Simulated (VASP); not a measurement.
Input of a VASP 6.6.1 run:

Contents of INCAR:

```
ALGO = Normal
EDIFF = 1E-6
ENCUT = 520
GGA = PE
ISIF = 2
ISMEAR = 0
LASPH = T
LCHARG = F
LREAL = F
LWAVE = F
NBANDS = 41
NELM = 100
PREC = Accurate
SIGMA = 0.02
```

The input KPOINTS:

```
k-points
0
Gamma
  10 10 6
```

The input POSCAR:

```
AlGa3N4
1.0
    0.0000000000     -2.2565766985     -2.2565766985
    2.2544740292      4.5131534724     -2.2565767740
    4.5087905959     -2.2565239753      2.2565239753
Al Ga N
1 3 4
Direct
    0.7502307669      0.5004615338      0.2505640455
    0.4987554850     -0.0024890300      0.4974240144
    0.2501602410      0.5003204820      0.7498519199
    0.0009387589      0.0018775179      0.0023053247
    0.8117363153      0.6234726306      0.9455161724
    0.5678007905      0.1356015810      0.1894237772
    0.3090291038      0.6180582076      0.4280397478
    0.0613485386      0.1226970771      0.6868749981
```

Potentials or basis: VASP PAW PBE potentials, release 64 (Al, Ga_d, N).

Launch:

```sh
$ cat potpaw_PBE.64/Al/POTCAR potpaw_PBE.64/Ga_d/POTCAR potpaw_PBE.64/N/POTCAR > POTCAR
$ mpirun -np 1 vasp_std > vasp.out
```

Estimate the band gap on the k mesh.

2.06 eV, direct.

Estimate the largest force.

0.019 eV/Å.

Predict the pressure.

0.0 GPa.

Forces in eV/Å, atoms in the order of the input:
```
Al   0.000 -0.001  0.001
Ga   0.003  0.002 -0.002
Ga   0.001 -0.001  0.001
Ga  -0.001  0.002 -0.002
N    0.009 -0.008  0.008
N    0.008  0.008 -0.008
N   -0.019  0.001 -0.001
N   -0.002 -0.002  0.002
```

A k mesh can miss the band edges.

The PBE single point behind this (8 atoms in its input) took 8.3 min on one MPI rank of AMD EPYC 9R45 (Zen 5). The host was shared, so the time is rough.
